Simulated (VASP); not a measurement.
# AlCo (NiAs type) (P6_3/mmc) in VASP: relaxation of cell and atoms with PBE

Aim: the relaxation of cell and atoms of AlCo (NiAs type) with PBE.

All numbers are computed with VASP 6.6.1; they aren't measurements. Logs are shortened: lines on timing, memory, paths and dates and some standing lists are left out, and cuts for length are marked.

### Step 1. The cell of the first run

It takes space group P6_3/mmc (No. 194, hexagonal). Conventional cell: a = 3.448 Å, b = 3.448 Å, c = 5.344 Å, α = 90.00°, β = 90.00°, γ = 120.00°. Within 3.2 Å of Co (site symmetry -3m) lie 6 Al at 2.40 Å and 2 Co at 2.67 Å. Within 3.2 Å of Al (site symmetry -6m2) lie 6 Co at 2.40 Å.

### Step 2. Relaxation of cell and atoms, PBE, target pressure 0.03 GPa, at which the enthalpy is minimised

Input file INCAR:

```
PREC = Accurate ; ENCUT = 600
EDIFF = 1E-6 ; ISMEAR = -1
SIGMA = 0.1 ; LREAL = F
LASPH = T ; NELM = 80
ALGO = Normal ; ISIF = 3
LWAVE = F ; LCHARG = F
GGA = PE ; IBRION = 2
NSW = 60 ; EDIFFG = -0.005
PSTRESS = 0.3
```

Input file KPOINTS:

```
regular mesh
0
Gamma
  10 10 6
```

Input file POSCAR:

```
AlCo
1.0
    3.4478588188      0.0000000000      0.0000000000
   -1.7239294094      2.9859333258      0.0000000000
    0.0000000000      0.0000000000      5.3441811692
Co Al
2 2
Direct
    0.0000000000      0.0000000000      0.0000000000
    0.0000000000      0.0000000000      0.5000000000
    0.3333333333      0.6666666667      0.2500000000
    0.6666666667      0.3333333333      0.7500000000
```

Potentials or basis: VASP PAW PBE potentials, release 64 (Co, Al).

The run is started by

```
$ cat potpaw_PBE.64/Co/POTCAR potpaw_PBE.64/Al/POTCAR > POTCAR
$ mpirun -np 1 vasp_std > vasp.out
```

OUTCAR:

```text
PREC = Accurate
   ENCUT = 600
   EDIFF = 1E-6
   ISMEAR = -1
   LREAL = F
   LASPH = T
   NELM = 80
   ISIF = 3
   GGA = PE
   IBRION = 2
   NSW = 60
   EDIFFG = -0.005
   PSTRESS = 0.3

 ion  position               nearest neighbor table
   1  0.000  0.000  0.000-   3 2.40   4 2.40   4 2.40   3 2.40   4 2.40   3 2.40   2 2.67   2 2.67

   2  0.000  0.000  0.500-   3 2.40   4 2.40   4 2.40   3 2.40   4 2.40   3 2.40   1 2.67   1 2.67

   3  0.333  0.667  0.250-   1 2.40   2 2.40   1 2.40   2 2.40   1 2.40   2 2.40   4 3.33   4 3.33
                             4 3.33   4 3.33   4 3.33   4 3.33
   4  0.667  0.333  0.750-   1 2.40   2 2.40   1 2.40   2 2.40   1 2.40   2 2.40   3 3.33   3 3.33
                             3 3.33   3 3.33   3 3.33   3 3.33

  LATTYP: Found a hexagonal cell.
 ALAT       =     3.4478588188
 C/A-ratio  =     1.5500000000

  Lattice vectors:

 A1 = (   3.4478588188,   0.0000000000,   0.0000000000)
 A2 = (  -1.7239294094,   2.9859333258,   0.0000000000)
 A3 = (   0.0000000000,   0.0000000000,   5.3441811692)

Analysis of symmetry for initial positions (statically):
=====================================================================
 Subroutine PRICEL returns:
 Original cell was already a primitive cell.

 Routine SETGRP: Setting up the symmetry group for a
 hexagonal supercell.

 Subroutine GETGRP returns: Found 24 space group operations
 (whereof 12 operations were pure point group operations)
 out of a pool of 24 trial point group operations.

The static configuration has the point symmetry D_3d.
 The point group associated with its full space group is D_6h.

Analysis of symmetry for dynamics (positions and initial velocities):
=====================================================================
 Subroutine PRICEL returns:
 Original cell was already a primitive cell.

 Routine SETGRP: Setting up the symmetry group for a
 hexagonal supercell.

 Subroutine GETGRP returns: Found 24 space group operations
 (whereof 12 operations were pure point group operations)
 out of a pool of 24 trial point group operations.

The dynamic configuration has the point symmetry D_3d.
 The point group associated with its full space group is D_6h.

 Subroutine INISYM returns: Found 24 space group operations
 (whereof 12 operations are pure point group operations),
 and found     1 'primitive' translations

----------------------------------------------------------------------------------------

                                     Primitive cell

  volume of cell :      55.0188

  direct lattice vectors                    reciprocal lattice vectors
     3.447858819  0.000000000  0.000000000     0.290035078  0.167451830  0.000000000
    -1.723929409  2.985933326  0.000000000     0.000000000  0.334903660  0.000000000
     0.000000000  0.000000000  5.344181169     0.000000000  0.000000000  0.187119405

  length of vectors
     3.447858819  3.447858819  5.344181169     0.334903660  0.334903660  0.187119405

  position of ions in fractional coordinates (direct lattice)
     0.000000000  0.000000000  0.000000000
     0.000000000  0.000000000  0.500000000
     0.333333333  0.666666667  0.250000000
     0.666666667  0.333333333  0.750000000

  ion indices of the primitive-cell ions
   primitive index   ion index
                 1           1
                 2           2
                 3           3
                 4           4

----------------------------------------------------------------------------------------

 KPOINTS: regular mesh

Automatic generation of k-mesh.
 Grid dimensions read from file:
 generate k-points for:   10   10    6

 Generating k-lattice:

  Cartesian coordinates                     Fractional coordinates (reciprocal lattice)
     0.029003508  0.016745183  0.000000000     0.100000000  0.000000000  0.000000000
     0.000000000  0.033490366  0.000000000     0.000000000  0.100000000  0.000000000
     0.000000000  0.000000000  0.031186567     0.000000000  0.000000000  0.166666667

  Length of vectors
     0.033490366  0.033490366  0.031186567

  Shift w.r.t. Gamma in fractional coordinates (k-lattice)
     0.000000000  0.000000000  0.000000000

 Subroutine IBZKPT returns following result:
 ===========================================

 Found     56 irreducible k-points:

 Following reciprocal coordinates:
            Coordinates               Weight
  0.000000  0.000000  0.000000      1.000000
  0.100000  0.000000  0.000000      6.000000
  0.200000  0.000000  0.000000      6.000000
  0.300000 -0.000000  0.000000      6.000000
  0.400000 -0.000000  0.000000      6.000000
  0.500000  0.000000  0.000000      3.000000
[... 16 lines left out ...]
  0.300000  0.100000  0.166667     24.000000
  0.400000  0.100000  0.166667     24.000000
 [... further k-points ...]
   k-points           NKPTS =     56   k-points in BZ     NKDIM =     56   number of bands    NBANDS=     16
   number of dos      NEDOS =    301   number of ions     NIONS =      4
   total plane-waves  NPLWV =  37632
   dimension x,y,z NGX =    28 NGY =   28 NGZ =   48
   dimension x,y,z NGXF=    56 NGYF=   56 NGZF=   96
   ions per type =               2   2
   NGX,Y,Z   is equivalent  to a cutoff of  13.50, 13.50, 14.93 a.u.
   NGXF,Y,Z  is equivalent  to a cutoff of  27.00, 27.00, 29.86 a.u.
 SYSTEM =  unknown system
   PREC   = accura    normal or accurate (medium, high low for compatibility)
   ISTART =      0    job   : 0-new  1-cont  2-samecut
   ICHARG =      2    charge: 1-file 2-atom 10-const
   ISPIN  =      1    spin polarized calculation?
   LNONCOLLINEAR =      F non collinear calculations
   LSORBIT =      F    spin-orbit coupling
   LASPH  =      T    aspherical Exc in radial PAW
   ENCUT  =  600.0 eV  44.10 Ry    6.64 a.u.   6.89  6.89 10.67*2*pi/ulx,y,z
   NELM   =     80;   NELMIN=  2; NELMDL= -5     # of ELM steps
   EDIFF  = 0.1E-05   stopping-criterion for ELM
   LREAL  =      F    real-space projection
   EDIFFG = -.5E-02   stopping-criterion for IOM
   NSW    =     60    number of steps for IOM
   IBRION =      2    ionic relax: 0-MD 1-quasi-New 2-CG
   NFREE  =      1    steps in history (QN), initial steepest desc. (CG)
   ISIF   =      3    stress and relaxation
   ISYM   =      2    0-nonsym 1-usesym 2-fastsym
   POTIM  = 0.5000    time-step for ionic-motion
   TEBEG  =    0.0;   TEEND  =   0.0 temperature during run
   PSTRESS=    0.3 pullay stress
   NELECT =      24.0000    total number of electrons
   NUPDOWN=      -1.0000    fix difference up-down
   EMIN   =  10.00;   EMAX   =-10.00  energy-range for DOS
   EFERMI =   0.00;   METHOD = LEGACY
   ISMEAR =    -1;   SIGMA  =   0.10  broadening in eV -4-tet -1-fermi 0-gaus
   EFERMI_NEDOS =   21; number of points for ismear=-14 and -15
   IALGO  =     38    algorithm
   IMIX   =      4    mixing-type and parameters
     AMIX     =   0.40;   BMIX     =  1.00
     AMIX_MAG =   1.60;   BMIX_MAG =  1.00
  volume/ion in A,a.u.               =      13.75        92.82
  Fermi-wavevector in a.u.,A,eV,Ry     =   1.241581  2.346248 20.973693  1.541523
  Thomas-Fermi vector in A             =   2.375972
   LORBIT       =      0    0 simple, 1 ext, 2 COOP (PROOUT), +10 PAW based schemes
   GGA     = PE    functional components
   LHFCALC =     F    Hartree Fock is set to
   AEXX    =    0.0000 exact exchange contribution
   IVDW    =     0    specifies the selected vdW correction
   LEPSILON=     F    determine dielectric tensor
   LRPA    =     F    only Hartree local field effects (RPA)
 conjugate gradient relaxation of ions
 non-spin polarized calculation
  energy-cutoff  :      600.00
  volume of cell :       55.02
 maximum number of plane-waves:      1858
 NGX is ok and might be reduce to    28
   NGX = 13   NGY = 13   NGZ = 21

--------------------------------------- Ionic step        1  -------------------------------------------

 number of electron      23.9999995 magnetization

 Free energy of the ion-electron system (eV)
  ---------------------------------------------------
  ext. energy  EPLUGINS =         0.00000000
  ---------------------------------------------------
  free energy    TOTEN  =       -21.69786726 eV

  energy without entropy =      -21.54831404  energy(sigma->0) =      -21.62309065

------------------------ aborting loop because EDIFF is reached ----------------------------------------

  FORCE on cell =-STRESS in cart. coord.  units (eV):
  Direction    XX          YY          ZZ          XY          YZ          ZX
  --------------------------------------------------------------------------------------
  -------------------------------------------------------------------------------------
  Total       -0.2709386     -0.2709386      1.1585656      0.0000000     -0.0000000      0.0000000
  in kB       -7.8898856     -7.8898856     33.7380866      0.0000000     -0.0000000      0.0000000
  external PRESSURE =       5.6861051 kB  Pullay stress =       0.3000000 kB
[... 103 lines left out ...]
  energy  without entropy=      -21.6125047836  energy(sigma->0) =      -21.67711895

  enthalpy is  TOTEN    =       -21.7311534662 eV   P V=        0.0105796442

 E-fermi :  10.1534     XC(G=0): -12.1779

 val. band max:       10.1480124918   @ k =   0.3000   0.1000   0.0000
 cond. band min:      10.1611866954   @ k =   0.1000   0.0000   0.1667
 fundamental gap:      0.0131742036
 Fermi energy:        10.1534396974

 k-point     1 :       0.0000    0.0000    0.0000
  band No.  band energies     occupation
      1      -0.7807      2.00000
      2       1.0893      2.00000
      3       3.0606      2.00000
      4       6.8201      2.00000
      5       8.4248      2.00000
      6       8.7655      2.00000
[... 433 lines left out ...]
      3       6.5519      2.00000
      4       6.6741      2.00000
      5       7.5373      2.00000
      6       7.5632      2.00000
[... 8 lines left out ...]
     15      12.8896      0.00000
     16      14.3668      0.00000

 [... further k-points ...]

[... ionic steps 4 to 17 ...]

--------------------------------------- Ionic step       18  -------------------------------------------

 number of electron      24.0000018 magnetization

------------------------ aborting loop because EDIFF is reached ----------------------------------------
[... 75 lines left out ...]
--------------------------------------- Ionic step       20  -------------------------------------------

 number of electron      24.0000018 magnetization

 Free energy of the ion-electron system (eV)
  ---------------------------------------------------
  ext. energy  EPLUGINS =         0.00000000
  ---------------------------------------------------
  free energy    TOTEN  =       -22.89378287 eV

  energy without entropy =      -22.76166009  energy(sigma->0) =      -22.82772148

 E-fermi :   9.6639     XC(G=0): -11.9995

 val. band max:        9.6551821605   @ k =   0.3000   0.1000   0.0000
 cond. band min:       9.6702129813   @ k =   0.3000   0.1000   0.3333
 fundamental gap:      0.0150308208
 Fermi energy:         9.6638572536

 k-point     1 :       0.0000    0.0000    0.0000
  band No.  band energies     occupation
      1      -1.0112      2.00000
      2       0.8097      2.00000
      3       2.7746      2.00000
      4       6.5053      2.00000
      5       8.0424      2.00000
      6       8.3507      2.00000
[... 433 lines left out ...]
      3       6.1794      2.00000
      4       6.3261      2.00000
      5       7.1411      2.00000
      6       7.2169      2.00000
[... 8 lines left out ...]
     15      12.2947      0.00000
     16      13.7113      0.00000

 [... further k-points ...]

------------------------ aborting loop because EDIFF is reached ----------------------------------------

  FORCE on cell =-STRESS in cart. coord.  units (eV):
  Direction    XX          YY          ZZ          XY          YZ          ZX
  --------------------------------------------------------------------------------------
  -------------------------------------------------------------------------------------
  Total        0.0194836      0.0194836      0.0223460      0.0000000      0.0000000      0.0000000
  in kB        0.6386064      0.6386064      0.7324245      0.0000000      0.0000000      0.0000000
  external PRESSURE =       0.3698791 kB  Pullay stress =       0.3000000 kB
[... 23 lines left out ...]
  energy  without entropy=      -22.7616600895  energy(sigma->0) =      -22.82772148

  enthalpy is  TOTEN    =       -22.8846299906 eV   P V=        0.0091528791

 reached required accuracy - stopping structural energy minimisation
```

Run time: 9.6 min. Hardware: 1 thread of AMD EPYC 9R45 (Zen 5), shared host; peak memory 0.21 GiB.

Results:

* Free energy: -22.8938 eV
* Relaxed volume: 12.22 Å³/atom
* Relaxed cell: a = 2.731 Å, b = 2.731 Å, c = 7.565 Å, α = 90.00°, β = 90.00°, γ = 120.00°
* Space group after relaxing (to 0.1 Å): P6_3/mmc (No. 194)
* Energy change on relaxing (the run minimises the enthalpy): -299.0 meV/atom
* Ionic steps: 20
* Pressure after relaxing: 0.1 GPa
* Band gap on the k mesh: zero (bands 12 and 13 overlap by 1.28 eV)

Step by step:
```
step  energy change (eV)  largest force (eV/Å)  pressure (GPa)  volume (Å³)
   1              0.0000                0.0000            0.60        55.02
   2             -0.0160                0.0000           -0.99        55.40
   3             -0.0439                0.0000           -4.44        56.50
   4             -0.0488                0.0000           -4.54        56.46
   5             -0.0630                0.0000           -4.52        56.33
   6             -0.0891                0.0000           -4.55        56.04
   7             -0.1337                0.0000           -4.32        55.38
   8             -0.3541                0.0000           -3.43        53.76
   9             -1.0664                0.0000            1.08        49.46
  10              4.2457                0.0000           90.22        37.77
  11             -1.1383                0.0000            2.68        48.60
  12             -1.1277                0.0000            8.31        46.53
  13             -1.1680                0.0000            5.67        47.36
  14             -1.1613                0.0000            6.50        47.11
  15             -1.1707                0.0000           -4.82        50.45
  16             -1.1954                0.0000            0.10        48.86
  17             -1.1954                0.0000           -0.06        48.89
  18             -1.1958                0.0000           -0.04        48.92
  19             -1.1959                0.0000           -0.06        48.93
  20             -1.1959                0.0000            0.07        48.88
```

Final structure:
```
CELL_PARAMETERS angstrom
2.73143 0.00000 0.00000
-1.36572 2.36549 0.00000
0.00000 0.00000 7.56547
ATOMIC_POSITIONS crystal
Co 0.00000 0.00000 0.00000
Co 0.00000 0.00000 0.50000
Al 0.33333 0.66667 0.25000
Al 0.66667 0.33333 0.75000
```

Levels at points of the mesh, in eV from the Fermi level:
```
           k point  band 8  band 9  band 10  band 11  band 12  band 13  band 14  band 15  band 16
(0.00, 0.00, 0.00)   -1.30   -1.30    -1.03    -0.64    -0.64    -0.53    -0.53     3.97    10.55
(0.50, 0.00, 0.00)   -1.11   -1.07    -0.89    -0.79     0.11     0.11     1.26     2.34     3.44
(0.00, 0.00, 0.50)   -1.31   -1.31    -1.31    -0.59    -0.59    -0.59    -0.59     7.00     7.00
(0.50, 0.00, 0.50)   -1.78   -0.98    -0.98     0.11     0.11     0.34     0.34     3.78     3.78
```

Caveat: the cell is relaxed towards a set pressure, so the run minimises the enthalpy, not the energy; a cell axis changed by over 15 % at a fixed basis, so the end point is rough; the run has no spin polarisation. Spin polarisation is off, so any magnetic state and its effect on volume and gap are missing.
